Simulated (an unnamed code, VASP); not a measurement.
## Be2SO3 in VASP and in the unnamed code

File INCAR:

```
  PREC = Accurate
  ENCUT = 520
  EDIFF = 1E-6
  ISMEAR = 0
  SIGMA = 0.1
  LREAL = F
  LASPH = T
  NELM = 150
  ALGO = Normal
  ISIF = 2
  LWAVE = F
  LCHARG = T
  ISPIN = 2
  MAGMOM = 0 0 0 1 1 1
  LORBIT = 11
  GGA = PE
  LELF = T
  LVHAR = T
  NBANDS = 27
```

The input KPOINTS:

```
Automatic mesh
0
Gamma
  6 6 4
```

Contents of POSCAR:

```
Be2SO3
1.0
    4.1347665500      0.0000000000      0.0000000000
   -2.0673832700      3.5808128700      0.0000000000
    0.0000000000      0.0000000000      4.3549025300
Be S O
2 1 3
Direct
    0.3333333300      0.6666666700      0.5000000000
    0.6666666700      0.3333333300      0.5000000000
    0.0000000000      0.0000000000      0.5000000000
    0.5000000000      0.0000000000      0.5000000000
    0.0000000000      0.5000000000      0.5000000000
    0.5000000000      0.5000000000      0.5000000000
```

Input for the unnamed code:

```yaml
crystal:
  lattice:
    - [4.13476655, 0.0, 0.0]
    - [-2.06738327, 3.58081287, 0.0]
    - [0.0, 0.0, 4.35490253]
  atoms:
    - { symbol: Be, position: [0.33333333, 0.66666667, 0.5] }
    - { symbol: Be, position: [0.66666667, 0.33333333, 0.5] }
    - { symbol: S, position: [0.0, 0.0, 0.5] }
    - { symbol: O, position: [0.5, 0.0, 0.5], spin: 1.0 }
    - { symbol: O, position: [0.0, 0.5, 0.5], spin: 1.0 }
    - { symbol: O, position: [0.5, 0.5, 0.5], spin: 1.0 }
basis:
  ecutwfc: 420
kpoints:
  mp_grid: { grid: [6, 6, 4] }
hamiltonian:
  xc: pbe
scf:
  occupations: { method: gaussian, width: 0.1 }
  lower_state_search: "off"
output:
  forces: true
  stress: true
  eigenvalues: true
  populations: true
magnetization:
  spin_polarized: true
```

Alike in both runs: task single point; functional PBE; k mesh 6 × 6 × 4; occupations gaussian, width 0.1 eV; collinear spin.

|  | VASP | unnamed code |
| --- | --- | --- |
| version | VASP 6.6.1 | unnamed code |
| potentials or method | VASP PAW PBE potentials, release 64 (Be, S, O) | scalar-relativistic, plane waves, PAW |
| plane-wave cutoff (eV) | 520 | 420 |
| valence electrons in the cell | 28 | 28 |

```tsv
	VASP	unnamed code	unnamed code less VASP
gap on the k mesh at the Fermi level (eV)	none	none	-
net moment per atom (μB)	0.00	0.00	0.000
```

A gap of «none» marks a metal or a gap that the smearing closes. The unnamed code's warnings: seeded moment not kept.

The k mesh is coarse, so the values compare programs but aren't converged.

Cost of the runs:

- unnamed code: 10 s of wall time on 1 thread of an Intel Xeon at 2.5 GHz (Skylake/Cascade Lake), started by `dft run input.yaml --threads 1 --pin off --max-ram 2560MiB --backend cpu --events-out ev --progress --plain --runs-dir out`.

Each run was timed once on a shared host, so it is rough. A time includes anything else that the run computed. The unnamed code was a development build. These times show the scale of the cost.
